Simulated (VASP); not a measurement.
# GaN (F-43m) in VASP: a series of runs

GaN is run at these levels: LDA; tasks: single point, relaxation of cell and atoms.

Everything below comes from runs of VASP 6.6.1. Logs are shortened: lines on timing, memory, paths and dates and some standing lists are left out, and cuts for length are marked.

**1. The cell of the first run**

The structure is cubic, space group F-43m (No. 216). The conventional cell has a = 4.455 Å, b = 4.455 Å, c = 4.455 Å, α = 90.00°, β = 90.00°, γ = 90.00°. Ga (site symmetry -43m) has 4 N at 1.93 Å within 2.6 Å. N (site symmetry -43m) has 4 Ga at 1.93 Å within 2.6 Å.

**2. Single point, LDA**

The input, INCAR:

```
  PREC = Accurate
  ENCUT = 600
  EDIFF = 1E-6
  ISMEAR = 0
  SIGMA = 0.02
  LREAL = False
  LASPH = True
  NELM = 120
  ALGO = Normal
  ISIF = 2
  LWAVE = False
  LCHARG = False
  GGA = CA
  NBANDS = 16
  GGA_COMPAT = False
```

The input, KPOINTS:

```
regular mesh
0
Gamma
  10 10 10
```

The input, POSCAR:

```
GaN
1.0
    0.0000000000      2.2276018800      2.2276018800
    2.2276018800      0.0000000000      2.2276018800
    2.2276018800      2.2276018800      0.0000000000
Ga N
1 1
Direct
    0.0000000000      0.0000000000      0.0000000000
    0.2500000000      0.2500000000      0.2500000000
```

Potentials or basis: VASP PAW LDA potentials, release 64 (Ga_d, N).

Started as:

```
> cat potpaw_LDA.64/Ga_d/POTCAR potpaw_LDA.64/N/POTCAR > POTCAR
> mpirun -np 1 vasp_std > vasp.out
```

OUTCAR:

```text
PREC = Accurate
   ENCUT = 600
   EDIFF = 1E-6
   ISMEAR = 0
   LREAL = False
   LASPH = True
   NELM = 120
   ISIF = 2
   GGA = CA

 ion  position               nearest neighbor table
   1  0.000  0.000  0.000-   2 1.93   2 1.93   2 1.93   2 1.93
   2  0.250  0.250  0.250-   1 1.93   1 1.93   1 1.93   1 1.93

  LATTYP: Found a face centered cubic cell.
 ALAT       =     4.4552037600

  Lattice vectors:

 A1 = (   0.0000000000,   2.2276018800,   2.2276018800)
 A2 = (   2.2276018800,   0.0000000000,   2.2276018800)
 A3 = (   2.2276018800,   2.2276018800,   0.0000000000)

Analysis of symmetry for initial positions (statically):
=====================================================================
 Subroutine PRICEL returns:
 Original cell was already a primitive cell.

 Routine SETGRP: Setting up the symmetry group for a
 face centered cubic supercell.

 Subroutine GETGRP returns: Found 24 space group operations
 (whereof 24 operations were pure point group operations)
 out of a pool of 48 trial point group operations.

The static configuration has the point symmetry T_d .

Analysis of symmetry for dynamics (positions and initial velocities):
=====================================================================
 Subroutine PRICEL returns:
 Original cell was already a primitive cell.

 Routine SETGRP: Setting up the symmetry group for a
 face centered cubic supercell.

 Subroutine GETGRP returns: Found 24 space group operations
 (whereof 24 operations were pure point group operations)
 out of a pool of 48 trial point group operations.

The dynamic configuration has the point symmetry T_d .

 Subroutine INISYM returns: Found 24 space group operations
 (whereof 24 operations are pure point group operations),
 and found     1 'primitive' translations

----------------------------------------------------------------------------------------

                                     Primitive cell

  volume of cell :      22.1077

  direct lattice vectors                    reciprocal lattice vectors
     0.000000000  2.227601880  2.227601880    -0.224456625  0.224456625  0.224456625
     2.227601880  0.000000000  2.227601880     0.224456625 -0.224456625  0.224456625
     2.227601880  2.227601880  0.000000000     0.224456625  0.224456625 -0.224456625

  length of vectors
     3.150304790  3.150304790  3.150304790     0.388770279  0.388770279  0.388770279

[... 78 lines left out ...]
   ENCUT  =  600.0 eV  44.10 Ry    6.64 a.u.   6.29  6.29  6.29*2*pi/ulx,y,z
   NELM   =    120;   NELMIN=  2; NELMDL= -5     # of ELM steps
   EDIFF  = 0.1E-05   stopping-criterion for ELM
   LREAL  =      F    real-space projection
   EDIFFG = 0.1E-04   stopping-criterion for IOM
   NSW    =      0    number of steps for IOM
   IBRION =     -1    ionic relax: 0-MD 1-quasi-New 2-CG
   NFREE  =      0    steps in history (QN), initial steepest desc. (CG)
   ISIF   =      2    stress and relaxation
   ISYM   =      2    0-nonsym 1-usesym 2-fastsym
   POTIM  = 0.5000    time-step for ionic-motion
   TEBEG  =    0.0;   TEEND  =   0.0 temperature during run
   PSTRESS=    0.0 pullay stress
   NELECT =      18.0000    total number of electrons
   NUPDOWN=      -1.0000    fix difference up-down
   EMIN   =  10.00;   EMAX   =-10.00  energy-range for DOS
   EFERMI =   0.00;   METHOD = LEGACY
   ISMEAR =     0;   SIGMA  =   0.02  broadening in eV -4-tet -1-fermi 0-gaus
   EFERMI_NEDOS =   21; number of points for ismear=-14 and -15
   IALGO  =     38    algorithm
   IMIX   =      4    mixing-type and parameters
     AMIX     =   0.40;   BMIX     =  1.00
     AMIX_MAG =   1.60;   BMIX_MAG =  1.00
  volume/ion in A,a.u.               =      11.05        74.59
  Fermi-wavevector in a.u.,A,eV,Ry     =   1.528685  2.888796 31.795166  2.336879
  Thomas-Fermi vector in A             =   2.636410
   LORBIT       =      0    0 simple, 1 ext, 2 COOP (PROOUT), +10 PAW based schemes
   GGA     = CA    functional components
   LHFCALC =     F    Hartree Fock is set to
   AEXX    =    0.0000 exact exchange contribution
   IVDW    =     0    specifies the selected vdW correction
   LEPSILON=     F    determine dielectric tensor
   LRPA    =     F    only Hartree local field effects (RPA)
 non-spin polarized calculation
 Gauss-broadening in eV      SIGMA  =   0.02
  energy-cutoff  :      600.00
  volume of cell :       22.11
 maximum number of plane-waves:       754
 NGX is ok and might be reduce to    28

 number of electron      18.0000001 magnetization

 Free energy of the ion-electron system (eV)
  ---------------------------------------------------
  ext. energy  EPLUGINS =         0.00000000
  ---------------------------------------------------
  free energy    TOTEN  =       -13.94407994 eV

  energy without entropy =      -13.94407994  energy(sigma->0) =      -13.94407994

 E-fermi :   5.6264     XC(G=0): -12.3044

 val. band max:        5.4205460078   @ k =   0.0000   0.0000   0.0000
 cond. band min:       7.3933724624   @ k =   0.0000   0.0000   0.0000
 fundamental gap:      1.9728264546
 Fermi energy:         5.6263905405

 k-point     1 :       0.0000    0.0000    0.0000
  band No.  band energies     occupation
      1     -10.6886      2.00000
      2      -8.1706      2.00000
      3      -8.1706      2.00000
      4      -8.1706      2.00000
      5      -7.8162      2.00000
      6      -7.8162      2.00000
[... 433 lines left out ...]
      3      -7.9234      2.00000
      4      -7.9221      2.00000
      5      -7.7493      2.00000
      6      -6.8247      2.00000
[... 8 lines left out ...]
     15      28.1237      0.00000
     16      28.1582      0.00000

 [... further k-points ...]

------------------------ aborting loop because EDIFF is reached ----------------------------------------

  FORCE on cell =-STRESS in cart. coord.  units (eV):
  Direction    XX          YY          ZZ          XY          YZ          ZX
  --------------------------------------------------------------------------------------
  -------------------------------------------------------------------------------------
  Total        0.1439297      0.1439297      0.1439297      0.0000000      0.0000000      0.0000000
  in kB       10.4308140     10.4308140     10.4308140      0.0000000      0.0000000      0.0000000
  external PRESSURE =      10.4308140 kB  Pullay stress =       0.0000000 kB

 VOLUME and BASIS-vectors are now :
 -----------------------------------------------------------------------------
  energy-cutoff  :      600.00
  volume of cell :       22.11
      direct lattice vectors                 reciprocal lattice vectors
     0.000000000  2.227601880  2.227601880    -0.224456625  0.224456625  0.224456625
     2.227601880  0.000000000  2.227601880     0.224456625 -0.224456625  0.224456625
     2.227601880  2.227601880  0.000000000     0.224456625  0.224456625 -0.224456625

 POSITION                                       TOTAL-FORCE (eV/Angst)
 -----------------------------------------------------------------------------------
      0.00000      0.00000      0.00000        -0.000000     -0.000000     -0.000000
      1.11380      1.11380      1.11380         0.000000      0.000000      0.000000
 -----------------------------------------------------------------------------------
    total drift:                               -0.000000     -0.000000      0.000000

  FREE ENERGIE OF THE ION-ELECTRON SYSTEM (eV)
  ---------------------------------------------------
  free  energy   TOTEN  =       -13.9440799435 eV

  energy  without entropy=      -13.9440799435  energy(sigma->0) =      -13.94407994
```

It took 16 s on 1 thread of Intel Xeon 8481C, shared host; peak memory 0.15 GiB.

Results:

```
Free energy            : -13.9441 eV
Pressure               : 1.0 GPa
Band gap on the k mesh : 1.97 eV
```

(Part 1 of 2 ends here.)
